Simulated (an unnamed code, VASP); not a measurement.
## Ge in VASP and in the unnamed code

The input INCAR:

```
SYSTEM = Ge
PREC = Accurate
ENCUT = 520
EDIFF = 1E-6
ISMEAR = -1
SIGMA = 0.025
LREAL = .FALSE.
LASPH = .TRUE.
NELM = 80
ALGO = Normal
ISIF = 2
LWAVE = .FALSE.
LCHARG = .FALSE.
LDIPOL = .TRUE.
IDIPOL = 3
DIPOL = 0.5 0.5 0.500
GGA = PE
NBANDS = 66
```

File KPOINTS:

```
regular mesh
0
G
  9 9 1
  0 0 0
```

The input POSCAR:

```
Ge
1.0
    4.0736913413      0.0000000000      0.0000000000
   -2.0368456706      3.5279201887      0.0000000000
    0.0000000000      0.0000000000     25.8100039188
Ge
8
Direct
    0.3333333333      0.6666666667      0.2905850004
    0.0000000000      0.0000000000      0.3228026927
    0.0000000000      0.0000000000      0.4194557694
    0.6666666667      0.3333333333      0.4516734616
    0.6666666667      0.3333333333      0.5483265384
    0.3333333333      0.6666666667      0.5805442306
    0.3333333333      0.6666666667      0.6771973073
    0.0000000000      0.0000000000      0.7094149996
```

Input for the unnamed code:

```yaml
crystal:
  lattice:
    - [4.0736913413, 0.0, 0.0]
    - [-2.0368456706, 3.5279201887, 0.0]
    - [0.0, 0.0, 25.8100039188]
  atoms:
    - { symbol: Ge, position: [0.3333333333, 0.6666666667, 0.2905850004] }
    - { symbol: Ge, position: [0.0, 0.0, 0.3228026927] }
    - { symbol: Ge, position: [0.0, 0.0, 0.4194557694] }
    - { symbol: Ge, position: [0.6666666667, 0.3333333333, 0.4516734616] }
    - { symbol: Ge, position: [0.6666666667, 0.3333333333, 0.5483265384] }
    - { symbol: Ge, position: [0.3333333333, 0.6666666667, 0.5805442306] }
    - { symbol: Ge, position: [0.3333333333, 0.6666666667, 0.6771973073] }
    - { symbol: Ge, position: [0.0, 0.0, 0.7094149996] }
basis:
  ecutwfc: 420
kpoints:
  mp_grid: { grid: [9, 9, 1] }
hamiltonian:
  xc: pbe
scf:
  occupations: { method: fermi_dirac, width: 0.025 }
output:
  forces: true
  stress: true
  eigenvalues: true
efield:
  axis: 3
  dipole_correction: true
  ramp_width: 0.04
```

Alike in both runs: task single point; functional PBE; k mesh 9 × 9 × 1; occupations fermi-dirac, width 0.025 eV; no spin polarisation.

```csv
,VASP,unnamed code
version,VASP 6.6.1,unnamed code
potentials or method,"VASP PAW PBE potentials, release 64 (Ge_d)","scalar-relativistic, plane waves, PAW"
plane-wave cutoff (eV),520,420
valence electrons in the cell,112,112
```

VASP gave:

```
gap on the k mesh at the Fermi level (eV) : none
rms of the force components (eV/Å)        : 0.141
```

Task: Estimate the unnamed code's values.

Result: gap on the k mesh at the Fermi level (eV): none; rms of the force components (eV/Å): 0.140.

Atom by atom the forces differ by 0.001 eV/Å (rms over components). A gap of «none» marks a metal or a gap that the smearing closes.

Time and hardware:

|  | VASP | unnamed code |
| --- | --- | --- |
| wall time | not given | 33 s |
| run on | 1 core | 1 thread |
| processor | Intel Xeon 6975P-C (Granite Rapids) | Arm Neoverse V1 |
| launch command | `mpirun -np 1 vasp_std > vasp.out` | `dft run input.yaml --threads 1 --pin off --max-ram 2560MiB --backend cpu --events-out ev --progress --plain --runs-dir out` |

Each run was timed once on a shared host, so it is rough. A run may also have computed things that aren't shown. The unnamed code was a development build.
